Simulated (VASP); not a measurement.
SiRu2: single point with PBE

The system is SiRu2.

```
Si Ru
1.0
     3.31070    0.00000    0.00000
    -1.65535    2.86715    0.00000
     0.00000    0.00000    5.19668
Si Ru
1 2
Direct
  0.66667 0.33333 0.50000
  0.33333 0.66667 0.20568
  0.33333 0.66667 0.79432
```

* Program: VASP 6.6.1
* Task: single point
* Functional: PBE
* Potentials or basis: VASP PAW PBE potentials, release 64 (Si, Ru_pv)
* Cutoff: 520 eV
* k mesh: 6 × 6 × 4
* Occupations: gaussian, width 0.1 eV
* Spin: no spin polarisation
* Dipole correction: no
* Further INCAR settings: ALGO = Normal; EDIFF = 1e-06; NBANDS = 23

```
Pressure               : 0.7 GPa
Largest force          : 4.161 eV/Å
Band gap on the k mesh : zero (band 16 reaches 9.54 eV, above the bottom of band 17 at 8.14 eV)
```

Forces on the atoms (eV/Å):
```
Si   0.000  0.000  0.000
Ru   0.000  0.000  4.161
Ru   0.000  0.000 -4.161
```

Stress tensor (GPa, compression positive):
```
-14.42   0.00   0.00
  0.00 -14.42   0.00
  0.00   0.00  30.82
```

Levels at points of the mesh, in eV from the Fermi level:
```tsv
k point	band 13	band 14	band 15	band 16	band 17	band 18	band 19	band 20
(0.00, 0.00, 0.00)	-2.42	-1.26	-1.25	-1.25	0.81	0.81	3.16	6.18
(0.50, 0.00, 0.00)	-1.06	-0.36	-0.31	0.17	0.66	1.89	3.39	3.53
(0.00, 0.00, 0.50)	-2.06	-2.05	-1.96	-1.96	-0.56	-0.56	3.18	7.14
(0.50, 0.00, 0.50)	-2.01	-1.97	-0.53	-0.25	0.35	1.67	2.75	3.14
```

Wall time 42 s on 1 thread of Intel Xeon 8259CL, on a shared host, peak memory 0.18 GiB.

Caveat: the k points lie up to 0.37 Å⁻¹ apart; forces of over 1 eV/Å act on the atoms, so gaps and moduli don't describe the material at rest.
